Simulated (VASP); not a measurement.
# MgBeCuPd (P1) in VASP: single point with r2SCAN

Aim: the single point of MgBeCuPd with r2SCAN.

Program: VASP 6.6.1. These are calculated values, not measurements. Logs are shortened: lines on timing, memory, paths and dates and some standing lists are left out, and cuts for length are marked.

### Step 1. The cell of the first run

The typed cell holds 4 atoms: a = 3.053 Å, b = 2.880 Å, c = 6.933 Å, α = 88.84°, β = 91.09°, γ = 87.06°.

### Step 2. Single point, r2SCAN

POSCAR

```
MgBeCuPd
1.0
    3.0519840000      0.0760880000     -0.0287770000
    0.0760880000      2.8789540000      0.0298310000
   -0.0679850000      0.0704750000      6.9318340000
Mg Pd Be Cu
1 1 1 1
Direct
    0.0647930000      0.8265040000      0.1369590000
    0.4024710000      0.4572380000      0.4020130000
    0.9826330000      0.4987480000      0.6673920000
    0.4210960000      0.9662080000      0.8464130000
```

INCAR.step1

```
PREC = Accurate ; ENCUT = 580
ISMEAR = 0 ; SIGMA = 0.2292
LREAL = F ; LASPH = T
NELM = 120 ; NBANDS = 20
GGA = PE ; ALGO = Normal
EDIFF = 1E-5 ; LWAVE = T
LCHARG = F ; GGA_COMPAT = F
```

INCAR.step2

```
PREC = Accurate ; ENCUT = 580
EDIFF = 1E-6 ; ISMEAR = 0
SIGMA = 0.2292 ; LREAL = F
LASPH = T ; NELM = 120
ALGO = Normal ; ISIF = 2
LWAVE = F ; LCHARG = F
METAGGA = R2SCAN ; LMIXTAU = T
NBANDS = 20 ; ISTART = 1
GGA_COMPAT = F
```

KPOINTS

```
Automatic mesh
0
Gamma
  6 6 3
  0 0.5 0.5
```

Potentials or basis: VASP PAW PBE potentials, release 64 (Mg, Pd, Be, Cu).

Started as:

```bash
$ cat potpaw_PBE.64/Mg/POTCAR potpaw_PBE.64/Pd/POTCAR potpaw_PBE.64/Be/POTCAR potpaw_PBE.64/Cu/POTCAR > POTCAR
$ cp INCAR.step1 INCAR
$ mpirun -np 1 vasp_std > vasp.out
$ cp INCAR.step2 INCAR
$ mpirun -np 1 vasp_std > vasp.out
```

OUTCAR:

```text
PREC = Accurate
   ENCUT = 580
   EDIFF = 1E-6
   ISMEAR = 0
   LREAL = F
   LASPH = T
   NELM = 120
   ISIF = 2
   METAGGA = R2SCAN
   ISTART = 1

 ion  position               nearest neighbor table
   1  0.065  0.827  0.137-   2 2.30   4 2.34   4 2.80   2 2.83   2 2.98   2 3.27
   2  0.402  0.457  0.402-   3 2.26   1 2.30   3 2.54   1 2.83   1 2.98   1 3.27
   3  0.983  0.499  0.667-   2 2.26   4 2.31   4 2.31   4 2.49   2 2.54
   4  0.421  0.966  0.846-   3 2.31   3 2.31   1 2.34   3 2.49   1 2.80

  LATTYP: Found a triclinic cell.
 ALAT       =     2.8801137836
 B/A-ratio  =     1.4940906337
 C/A-ratio  =     2.4070318493
 COS(alpha) =     0.0000972376
 COS(beta)  =     0.0202592212
 COS(gamma) =     0.7056460720

  Lattice vectors:

 A1 = (  -0.0760880000,  -2.8789540000,  -0.0298310000)
 A2 = (  -3.1280720000,  -2.9550420000,  -0.0010540000)
 A3 = (   0.0679850000,  -0.0704750000,  -6.9318340000)

Analysis of symmetry for initial positions (statically):
=====================================================================
 Subroutine PRICEL returns:
 Original cell was already a primitive cell.

 Routine SETGRP: Setting up the symmetry group for a
 triclinic supercell.

 Subroutine GETGRP returns: Found  1 space group operations
 (whereof  1 operations were pure point group operations)
 out of a pool of  2 trial point group operations.

The static configuration has the point symmetry C_1 .

Analysis of symmetry for dynamics (positions and initial velocities):
=====================================================================
 Subroutine PRICEL returns:
 Original cell was already a primitive cell.

 Routine SETGRP: Setting up the symmetry group for a
 triclinic supercell.

 Subroutine GETGRP returns: Found  1 space group operations
 (whereof  1 operations were pure point group operations)
 out of a pool of  2 trial point group operations.

The dynamic configuration has the point symmetry C_1 .

 Subroutine INISYM returns: Found  1 space group operations
 (whereof  1 operations are pure point group operations),
 and found     1 'primitive' translations

----------------------------------------------------------------------------------------

                                     Primitive cell

  volume of cell :      60.8542

  direct lattice vectors                    reciprocal lattice vectors
     3.051984000  0.076088000 -0.028777000     0.327903780 -0.008700423  0.003304421
[... 89 lines left out ...]
   NELM   =    120;   NELMIN=  2; NELMDL=  0     # of ELM steps
   EDIFF  = 0.1E-05   stopping-criterion for ELM
   LREAL  =      F    real-space projection
   EDIFFG = 0.1E-04   stopping-criterion for IOM
   NSW    =      0    number of steps for IOM
   IBRION =     -1    ionic relax: 0-MD 1-quasi-New 2-CG
   NFREE  =      0    steps in history (QN), initial steepest desc. (CG)
   ISIF   =      2    stress and relaxation
   ISYM   =      2    0-nonsym 1-usesym 2-fastsym
   POTIM  = 0.5000    time-step for ionic-motion
   TEBEG  =    0.0;   TEEND  =   0.0 temperature during run
   PSTRESS=    0.0 pullay stress
   NELECT =      25.0000    total number of electrons
   NUPDOWN=      -1.0000    fix difference up-down
   EMIN   =  10.00;   EMAX   =-10.00  energy-range for DOS
   EFERMI =   0.00;   METHOD = LEGACY
   ISMEAR =     0;   SIGMA  =   0.23  broadening in eV -4-tet -1-fermi 0-gaus
   EFERMI_NEDOS =   21; number of points for ismear=-14 and -15
   IALGO  =     38    algorithm
   IMIX   =      4    mixing-type and parameters
     AMIX     =   0.40;   BMIX     =  1.00
     AMIX_MAG =   1.60;   BMIX_MAG =  1.00
  volume/ion in A,a.u.               =      15.21       102.67
  Fermi-wavevector in a.u.,A,eV,Ry     =   1.217002  2.299800 20.151503  1.481094
  Thomas-Fermi vector in A             =   2.352337
   LORBIT       =      0    0 simple, 1 ext, 2 COOP (PROOUT), +10 PAW based schemes
   METAGGA = R2SCAN    functional components
   LHFCALC =     F    Hartree Fock is set to
   AEXX    =    0.0000 exact exchange contribution
   IVDW    =     0    specifies the selected vdW correction
   LEPSILON=     F    determine dielectric tensor
   LRPA    =     F    only Hartree local field effects (RPA)
 non-spin polarized calculation
 Gauss-broadening in eV      SIGMA  =   0.23
  energy-cutoff  :      580.00
  volume of cell :       60.85
 maximum number of plane-waves:      1951
   NGX = 11   NGY = 11   NGZ = 27

 number of electron      25.0000007 magnetization

 Free energy of the ion-electron system (eV)
  ---------------------------------------------------
  ext. energy  EPLUGINS =         0.00000000
  ---------------------------------------------------
  free energy    TOTEN  =       -41.60885715 eV

  energy without entropy =      -41.56514317  energy(sigma->0) =      -41.58700016

 E-fermi :   5.4367     XC(G=0): -11.4090

 val. band max:        5.3861511697   @ k =   0.5000   0.0833   0.5000
 cond. band min:       5.4458425956   @ k =   0.3333   0.0833   0.5000
 fundamental gap:      0.0596914259
 Fermi energy:         5.4367285597

 k-point     1 :      -0.0000    0.0833    0.1667
  band No.  band energies     occupation
      1      -2.8554      2.00000
      2      -0.4331      2.00000
      3       0.9026      2.00000
      4       1.3716      2.00000
      5       1.4752      2.00000
      6       1.6567      2.00000
[... 541 lines left out ...]
     19      14.5282      0.00000
     20      15.0270      0.00000

 [... further k-points ...]

------------------------ aborting loop because EDIFF is reached ----------------------------------------

  FORCE on cell =-STRESS in cart. coord.  units (eV):
  Direction    XX          YY          ZZ          XY          YZ          ZX
  --------------------------------------------------------------------------------------
  -------------------------------------------------------------------------------------
  Total       -2.7209477     -2.0019111      0.4403237     -0.7807851     -2.5384198      0.7949510
  in kB      -71.6374419    -52.7065591     11.5928955    -20.5566043    -66.8318269     20.9295662
  external PRESSURE =     -37.5837019 kB  Pullay stress =       0.0000000 kB

 VOLUME and BASIS-vectors are now :
 -----------------------------------------------------------------------------
  energy-cutoff  :      580.00
  volume of cell :       60.85
      direct lattice vectors                 reciprocal lattice vectors
     3.051984000  0.076088000 -0.028777000     0.327903780 -0.008700423  0.003304421
     0.076088000  2.878954000  0.029831000    -0.008700423  0.347615825 -0.003619493
    -0.067985000  0.070475000  6.931834000     0.001398711 -0.001532076  0.144291260

 POSITION                                       TOTAL-FORCE (eV/Angst)
 -----------------------------------------------------------------------------------
      0.25132      2.39405      0.97217        -1.644916      0.608346     -0.237327
      1.23579      1.37532      2.78875         1.287158     -1.168812      1.662118
      2.99156      1.55767      4.61285        -0.605381      0.107000      0.206461
      1.30115      2.87336      5.88390         0.963138      0.453466     -1.631252
 -----------------------------------------------------------------------------------
    total drift:                                0.010873      0.005926      0.010534

  FREE ENERGIE OF THE ION-ELECTRON SYSTEM (eV)
  ---------------------------------------------------
  free  energy   TOTEN  =       -41.6088571509 eV

  energy  without entropy=      -41.5651431650  energy(sigma->0) =      -41.58700016
```

OUTCAR.step1:

```text
PREC = Accurate
   ENCUT = 580
   ISMEAR = 0
   LREAL = F
[... 785 lines left out ...]
      0.25132      2.39405      0.97217        -1.698361      0.646900     -0.273902
      1.23579      1.37532      2.78875         1.347643     -1.191228      1.754495
      2.99156      1.55767      4.61285        -0.619531      0.103089      0.162793
      1.30115      2.87336      5.88390         0.970249      0.441238     -1.643386
 -----------------------------------------------------------------------------------
    total drift:                                0.000368      0.000284     -0.000646

  FREE ENERGIE OF THE ION-ELECTRON SYSTEM (eV)
  ---------------------------------------------------
  free  energy   TOTEN  =       -13.7235251360 eV

  energy  without entropy=      -13.6780086471  energy(sigma->0) =      -13.70076689
```

Wall time 2.6 min (1 thread of Intel Xeon 8481C, shared host); peak memory 0.25 GiB.

Results:

```
Free energy            : -41.6089 eV
Pressure               : -3.8 GPa
Largest force          : 2.405 eV/Å
Band gap on the k mesh : zero (an odd number of electrons rules out a gap without spin polarisation)
```

Forces in eV/Å, atoms in the order of the input:
```
Mg  -1.645  0.608 -0.237
Pd   1.287 -1.169  1.662
Be  -0.605  0.107  0.206
Cu   0.963  0.453 -1.631
```

Stress tensor (GPa, compression positive):
```
-7.16 -2.06  2.09
-2.06 -5.27 -6.68
 2.09 -6.68  1.16
```

Caveat: the k points lie up to 0.36 Å⁻¹ apart, too coarse for converged energies and pressures of a metal; the PAW data sets were made with another functional, which shifts forces and pressure a little.

The gap in the log of VASP goes by the Fermi energy; the results here count the filled bands.